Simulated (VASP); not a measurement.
A run of VASP 6.6.1 is set up as follows.

The input INCAR:

```
  ALGO = Normal
  EDIFF = 1E-6
  ENCUT = 1230
  GGA_COMPAT = False
  ISIF = 2
  ISMEAR = -1
  LASPH = True
  LCHARG = False
  LDAU = True
  LDAUJ = 0 0
  LDAUL = 2 -1
  LDAUPRINT = 1
  LDAUTYPE = 2
  LDAUU = 3 0
  LMAXMIX = 4
  LREAL = False
  LWAVE = False
  NBANDS = 16
  NELM = 200
  PREC = Accurate
  SIGMA = 0.05
```

KPOINTS

```
k-points
0
Gamma
  10 10 8
```

File POSCAR:

```
TiB2
1.0
    3.0292000000      0.0000000000      0.0000000000
   -1.5146000000      2.6233641531      0.0000000000
    0.0000000000      0.0000000000      3.2284000000
Ti B
1 2
Direct
    0.0000000000      0.0000000000      0.0000000000
    0.6666666667      0.3333333333      0.5000000000
    0.3333333333      0.6666666667      0.5000000000
```

Potentials or basis: VASP PAW LDA potentials, release 64 (Ti_sv, B_h).

Command:

```sh
$ cat potpaw_LDA.64/Ti_sv/POTCAR potpaw_LDA.64/B_h/POTCAR > POTCAR
$ mpirun -np 1 vasp_std > vasp.out
```

Q: What does it give for the pressure?

A: -4.7 GPa.

Q: Estimate the band gap on the k mesh.

A: Zero (bands 9 and 10 overlap by 0.59 eV).

Stress tensor (GPa, compression positive):
```
-5.31  0.00  0.00
 0.00 -5.31  0.00
 0.00  0.00 -3.46
```

Caveat: the cell stands under tension; U without spin polarisation on a metal has little footing; the U is typed as a test and isn't derived for this compound.

The LDA+U single point behind this (3 atoms in its input) took 47 s of wall time on one MPI rank of AMD EPYC 9R45 (Zen 5). The host was shared with other jobs.
